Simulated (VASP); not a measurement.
# MnO (rocksalt type) (Fm-3m) in VASP: further runs

The runs below take MnO (rocksalt type) through electric field gradients, with PBE.

Program: VASP 6.6.1. These are calculated values, not measurements. Logs are shortened: lines on timing, memory, paths and dates and some standing lists are left out, and cuts for length are marked.

### Step 1. The cell of the first run

It takes space group Fm-3m (No. 225, cubic). The conventional cell has a = 4.439 Å, b = 4.439 Å, c = 4.439 Å, α = 90.00°, β = 90.00°, γ = 90.00°. Mn (site symmetry m-3m) has 6 O at 2.22 Å within 2.9 Å. O (site symmetry m-3m) has 6 Mn at 2.22 Å within 2.9 Å.

### Step 2. Electric field gradients, PBE, collinear spin, ferromagnetic start

Input file INCAR:

```
ALGO = Normal ; EDIFF = 1E-8
ENCUT = 520 ; GGA = PE
ISIF = 2 ; ISMEAR = -1
ISPIN = 2 ; LASPH = T
LCHARG = F ; LEFG = T
LMAXMIX = 4 ; LORBIT = 11
LREAL = F ; LWAVE = F
MAGMOM = 4 0 ; NBANDS = 20
NELM = 150 ; PREC = Accurate
SIGMA = 0.05
```

Input file KPOINTS:

```
k-points
0
Gamma
  13 13 13
```

Input file POSCAR:

```
MnO
1.0
    0.0000000000      2.2197066463      2.2197066463
    2.2197066463      0.0000000000      2.2197066463
    2.2197066463      2.2197066463      0.0000000000
Mn O
1 1
Direct
    0.0000000000      0.0000000000      0.0000000000
    0.5000000000      0.5000000000      0.5000000000
```

Potentials or basis: VASP PAW PBE potentials, release 64 (Mn_pv, O).

Command:

```bash
cat potpaw_PBE.64/Mn_pv/POTCAR potpaw_PBE.64/O/POTCAR > POTCAR
mpirun -np 1 vasp_std > vasp.out
```

OUTCAR:

```text
EDIFF = 1E-8
   ENCUT = 520
   GGA = PE
   ISIF = 2
   ISMEAR = -1
   ISPIN = 2
   LASPH = T
   LORBIT = 11
   LREAL = F
   NELM = 150
   PREC = Accurate

 ion  position               nearest neighbor table
   1  0.000  0.000  0.000-   2 2.22   2 2.22   2 2.22   2 2.22   2 2.22   2 2.22
   2  0.500  0.500  0.500-   1 2.22   1 2.22   1 2.22   1 2.22   1 2.22   1 2.22

  LATTYP: Found a face centered cubic cell.
 ALAT       =     4.4394132926

  Lattice vectors:

 A1 = (   0.0000000000,   2.2197066463,   2.2197066463)
 A2 = (   2.2197066463,   0.0000000000,   2.2197066463)
 A3 = (   2.2197066463,   2.2197066463,   0.0000000000)

Analysis of symmetry for initial positions (statically):
=====================================================================
 Subroutine PRICEL returns:
 Original cell was already a primitive cell.

 Routine SETGRP: Setting up the symmetry group for a
 face centered cubic supercell.

 Subroutine GETGRP returns: Found 48 space group operations
 (whereof 48 operations were pure point group operations)
 out of a pool of 48 trial point group operations.

The static configuration has the point symmetry O_h .

Analysis of symmetry for dynamics (positions and initial velocities):
=====================================================================
 Subroutine PRICEL returns:
 Original cell was already a primitive cell.

 Routine SETGRP: Setting up the symmetry group for a
 face centered cubic supercell.

 Subroutine GETGRP returns: Found 48 space group operations
 (whereof 48 operations were pure point group operations)
 out of a pool of 48 trial point group operations.

The dynamic configuration has the point symmetry O_h .

Analysis of structural, dynamic, and magnetic symmetry:
=====================================================================
 Subroutine PRICEL returns:
 Original cell was already a primitive cell.

 Routine SETGRP: Setting up the symmetry group for a
 face centered cubic supercell.

 Subroutine GETGRP returns: Found 48 space group operations
 (whereof 48 operations were pure point group operations)
 out of a pool of 48 trial point group operations.

The overall configuration has the point symmetry O_h .

 Subroutine INISYM returns: Found 48 space group operations
 (whereof 48 operations are pure point group operations),
 and found     1 'primitive' translations

----------------------------------------------------------------------------------------

                                     Primitive cell

  volume of cell :      21.8734

  direct lattice vectors                    reciprocal lattice vectors
     0.000000000  2.219706646  2.219706646    -0.225254991  0.225254991  0.225254991
     2.219706646  0.000000000  2.219706646     0.225254991 -0.225254991  0.225254991
     2.219706646  2.219706646  0.000000000     0.225254991  0.225254991 -0.225254991

  length of vectors
     3.139139244  3.139139244  3.139139244     0.390153089  0.390153089  0.390153089

  position of ions in fractional coordinates (direct lattice)
     0.000000000  0.000000000  0.000000000
     0.500000000  0.500000000  0.500000000

  ion indices of the primitive-cell ions
   primitive index   ion index
                 1           1
                 2           2

----------------------------------------------------------------------------------------

 KPOINTS: k-points

Automatic generation of k-mesh.
 Grid dimensions read from file:
 generate k-points for:   13   13   13

 Generating k-lattice:

  Cartesian coordinates                     Fractional coordinates (reciprocal lattice)
    -0.017327307  0.017327307  0.017327307     0.076923077  0.000000000  0.000000000
     0.017327307 -0.017327307  0.017327307     0.000000000  0.076923077  0.000000000
     0.017327307  0.017327307 -0.017327307     0.000000000  0.000000000  0.076923077

  Length of vectors
     0.030011776  0.030011776  0.030011776

  Shift w.r.t. Gamma in fractional coordinates (k-lattice)
     0.000000000  0.000000000  0.000000000

 Subroutine IBZKPT returns following result:
 ===========================================

 Found     84 irreducible k-points:

 Following reciprocal coordinates:
            Coordinates               Weight
  0.000000  0.000000  0.000000      1.000000
  0.076923  0.000000  0.000000      8.000000
  0.153846  0.000000  0.000000      8.000000
  0.230769  0.000000  0.000000      8.000000
  0.307692  0.000000  0.000000      8.000000
  0.384615  0.000000  0.000000      8.000000
[... 16 lines left out ...]
  0.384615  0.153846  0.000000     24.000000
  0.461538  0.153846  0.000000     24.000000
 [... further k-points ...]
   k-points           NKPTS =     84   k-points in BZ     NKDIM =     84   number of bands    NBANDS=     20
   number of dos      NEDOS =    301   number of ions     NIONS =      2
   total plane-waves  NPLWV =  13824
   dimension x,y,z NGX =    24 NGY =   24 NGZ =   24
   dimension x,y,z NGXF=    48 NGYF=   48 NGZF=   48
   ions per type =               1   1
   NGX,Y,Z   is equivalent  to a cutoff of  12.71, 12.71, 12.71 a.u.
   NGXF,Y,Z  is equivalent  to a cutoff of  25.42, 25.42, 25.42 a.u.
 SYSTEM =  unknown system
   PREC   = accura    normal or accurate (medium, high low for compatibility)
   ISTART =      0    job   : 0-new  1-cont  2-samecut
   ICHARG =      2    charge: 1-file 2-atom 10-const
   ISPIN  =      2    spin polarized calculation?
   LNONCOLLINEAR =      F non collinear calculations
   LSORBIT =      F    spin-orbit coupling
   LASPH  =      T    aspherical Exc in radial PAW
   ENCUT  =  520.0 eV  38.22 Ry    6.18 a.u.   5.84  5.84  5.84*2*pi/ulx,y,z
   NELM   =    150;   NELMIN=  2; NELMDL= -5     # of ELM steps
   EDIFF  = 0.1E-07   stopping-criterion for ELM
   LREAL  =      F    real-space projection
   EDIFFG = 0.1E-06   stopping-criterion for IOM
   NSW    =      0    number of steps for IOM
   IBRION =     -1    ionic relax: 0-MD 1-quasi-New 2-CG
   NFREE  =      0    steps in history (QN), initial steepest desc. (CG)
   ISIF   =      2    stress and relaxation
   ISYM   =      2    0-nonsym 1-usesym 2-fastsym
   POTIM  = 0.5000    time-step for ionic-motion
   TEBEG  =    0.0;   TEEND  =   0.0 temperature during run
   PSTRESS=    0.0 pullay stress
   NELECT =      19.0000    total number of electrons
   NUPDOWN=      -1.0000    fix difference up-down
   EMIN   =  10.00;   EMAX   =-10.00  energy-range for DOS
   EFERMI =   0.00;   METHOD = LEGACY
   ISMEAR =    -1;   SIGMA  =   0.05  broadening in eV -4-tet -1-fermi 0-gaus
   EFERMI_NEDOS =   21; number of points for ismear=-14 and -15
   IALGO  =     38    algorithm
   IMIX   =      4    mixing-type and parameters
     AMIX     =   0.40;   BMIX     =  1.00
     AMIX_MAG =   1.60;   BMIX_MAG =  1.00
  volume/ion in A,a.u.               =      10.94        73.80
  Fermi-wavevector in a.u.,A,eV,Ry     =   1.562022  2.951793 33.197024  2.439912
  Thomas-Fermi vector in A             =   2.665001
   LORBIT       =     11    0 simple, 1 ext, 2 COOP (PROOUT), +10 PAW based schemes
   GGA     = PE    functional components
   LHFCALC =     F    Hartree Fock is set to
   AEXX    =    0.0000 exact exchange contribution
   IVDW    =     0    specifies the selected vdW correction
   LEPSILON=     F    determine dielectric tensor
   LRPA    =     F    only Hartree local field effects (RPA)
 spin polarized calculation
  energy-cutoff  :      520.00
  volume of cell :       21.87
 maximum number of plane-waves:       609
   NGX = 11   NGY = 11   NGZ = 11

 number of electron      18.9999992 magnetization       4.7436571

 Free energy of the ion-electron system (eV)
  ---------------------------------------------------
  ext. energy  EPLUGINS =         0.00000000
  ---------------------------------------------------
  free energy    TOTEN  =       -16.40556903 eV

  energy without entropy =      -16.39685532  energy(sigma->0) =      -16.40121217

 E-fermi :   7.5859     XC(G=0): -11.8898

 val. band max:        7.5686963555   @ k =  -0.3077   0.2308   0.0769
 cond. band min:       7.6024345525   @ k =   0.4615   0.0769   0.0000
 fundamental gap:      0.0337381970
 Fermi energy:         7.5858853836

 spin component 1

 k-point     1 :       0.0000    0.0000    0.0000
  band No.  band energies     occupation
      1     -42.7773      1.00000
      2     -42.7773      1.00000
      3     -42.7773      1.00000
      4     -12.7187      1.00000
      5       3.8207      1.00000
      6       3.8207      1.00000
[... 12 lines left out ...]
     19      27.3846      0.00000
     20      27.3846      0.00000

 k-point     2 :       0.0769    0.0000    0.0000
  band No.  band energies     occupation
      1     -42.7810      1.00000
      2     -42.7777      1.00000
      3     -42.7777      1.00000
      4     -12.6672      1.00000
      5       3.2348      1.00000
      6       3.4512      1.00000
[... 498 lines left out ...]
 k-point    24 :       0.4615    0.1538    0.0000
  band No.  band energies     occupation
      1     -42.8333      1.00000
      2     -42.7923      1.00000
      3     -42.7892      1.00000
      4     -11.7818      1.00000
      5      -0.1750      1.00000
      6       1.4431      1.00000
[... 12 lines left out ...]
     19      30.0571      0.00000
     20      31.1412      0.00000

 [... further k-points ...]

 spin component 2

 k-point     1 :       0.0000    0.0000    0.0000
  band No.  band energies     occupation
      1     -38.1337      1.00000
      2     -38.1337      1.00000
      3     -38.1337      1.00000
      4     -12.2830      1.00000
      5       4.2011      1.00000
      6       4.2011      1.00000
[... 12 lines left out ...]
     19      29.7214      0.00000
     20      29.7214      0.00000

 k-point     2 :       0.0769    0.0000    0.0000
  band No.  band energies     occupation
      1     -38.1384      1.00000
      2     -38.1342      1.00000
      3     -38.1342      1.00000
      4     -12.2328      1.00000
      5       3.8209      1.00000
      6       4.0823      1.00000
[... 498 lines left out ...]
 k-point    24 :       0.4615    0.1538    0.0000
  band No.  band energies     occupation
      1     -38.2052      1.00000
      2     -38.1521      1.00000
      3     -38.1481      1.00000
      4     -11.3751      1.00000
      5       0.6790      1.00000
      6       2.5400      1.00000
[... 12 lines left out ...]
     19      31.2676      0.00000
     20      31.9113      0.00000

 [... further k-points ...]

------------------------ aborting loop because EDIFF is reached ----------------------------------------

  FORCE on cell =-STRESS in cart. coord.  units (eV):
  Direction    XX          YY          ZZ          XY          YZ          ZX
  --------------------------------------------------------------------------------------
  -------------------------------------------------------------------------------------
  Total        0.0293955      0.0293955      0.0293955      0.0000000      0.0000000     -0.0000000
  in kB        2.1531554      2.1531554      2.1531554      0.0000000      0.0000000     -0.0000000
  external PRESSURE =       2.1531554 kB  Pullay stress =       0.0000000 kB

 VOLUME and BASIS-vectors are now :
 -----------------------------------------------------------------------------
  energy-cutoff  :      520.00
  volume of cell :       21.87
      direct lattice vectors                 reciprocal lattice vectors
     0.000000000  2.219706646  2.219706646    -0.225254991  0.225254991  0.225254991
     2.219706646  0.000000000  2.219706646     0.225254991 -0.225254991  0.225254991
     2.219706646  2.219706646  0.000000000     0.225254991  0.225254991 -0.225254991

 POSITION                                       TOTAL-FORCE (eV/Angst)
 -----------------------------------------------------------------------------------
      0.00000      0.00000      0.00000        -0.000000      0.000000      0.000000
      2.21971      2.21971      2.21971         0.000000     -0.000000      0.000000
 -----------------------------------------------------------------------------------
    total drift:                                0.000000     -0.000000     -0.000000

  FREE ENERGIE OF THE ION-ELECTRON SYSTEM (eV)
  ---------------------------------------------------
  free  energy   TOTEN  =       -16.4055690289 eV

  energy  without entropy=      -16.3968553156  energy(sigma->0) =      -16.40121217

 Electric field gradients (V/A^2)
---------------------------------------------------------------------
 ion       V_xx      V_yy      V_zz      V_xy      V_xz      V_yz
---------------------------------------------------------------------
   1      -0.000     0.000    -0.000     0.004     0.004     0.004
   2       0.000    -0.000    -0.000    -0.000    -0.000    -0.000
---------------------------------------------------------------------

 Electric field gradients after diagonalization (V/A^2)
 (convention: |V_zz| > |V_xx| > |V_yy|)
----------------------------------------------------------------------
 ion       V_xx      V_yy      V_zz     asymmetry (V_yy - V_xx)/ V_zz
----------------------------------------------------------------------
   1      -0.004    -0.004     0.007       0.000
   2       0.000     0.000    -0.000       0.000
----------------------------------------------------------------------

           NMR quadrupolar parameters

 Cq : quadrupolar parameter    Cq=e*Q*V_zz/h
 eta: asymmetry parameters     (V_yy - V_xx)/ V_zz
 Q  : nuclear electric quadrupole moment in mb (millibarn)
----------------------------------------------------------------------
 ion       Cq(MHz)       eta       Q (mb)
----------------------------------------------------------------------
   1       0.000       0.000       1.000
   2      -0.000       0.000       1.000
----------------------------------------------------------------------

 total charge

# of ion       s       p       d       tot
------------------------------------------
    1        0.204   6.177   4.978  11.359
    2        1.561   3.415   0.000   4.976
--------------------------------------------------
tot          1.765   9.592   4.978  16.335

 magnetization (x)

# of ion       s       p       d       tot
------------------------------------------
    1        0.034   0.026   4.252   4.312
    2        0.030   0.168   0.000   0.199
--------------------------------------------------
tot          0.065   0.194   4.252   4.510
```

Run time: 27 s. Hardware: 1 thread of Intel Xeon 6975P-C (Granite Rapids), shared host; peak memory 0.18 GiB.

What came out:

- Free energy: -16.4056 eV
- Pressure: 0.2 GPa
- Net moment: 4.74 μB per cell
- Site moments: Mn +4.31; O +0.20 μB
- Valence electrons inside the program's atomic spheres: Mn 11.36; O 4.98

Levels at points of the mesh, in eV from the Fermi level:
Spin up:
| k point | band 10 | band 11 | band 12 | band 13 | band 14 | band 15 |
| --- | --- | --- | --- | --- | --- | --- |
| (0.00, 0.00, 0.00) | -3.21 | -2.68 | -2.68 | -0.49 | 14.00 | 16.38 |
Spin down:
| k point | band 5 | band 6 | band 7 | band 8 | band 9 | band 10 |
| --- | --- | --- | --- | --- | --- | --- |
| (0.00, 0.00, 0.00) | -3.38 | -3.38 | -3.38 | 0.73 | 0.73 | 0.73 |

Caveat: without QUAD_EFG the Cq values of the log hold for a quadrupole moment of 1 mb, not for the nuclei; a cell with one magnetic atom can't hold antiferromagnetic order, which such compounds often take; semilocal functionals often make such compounds metallic where correlation or magnetic order opens a gap, which also shifts bond lengths. With open d or f shells a metallic result of PBE can be an artefact of self-interaction; +U or a hybrid may open a gap.

(Part 1 of 2 ends here.)
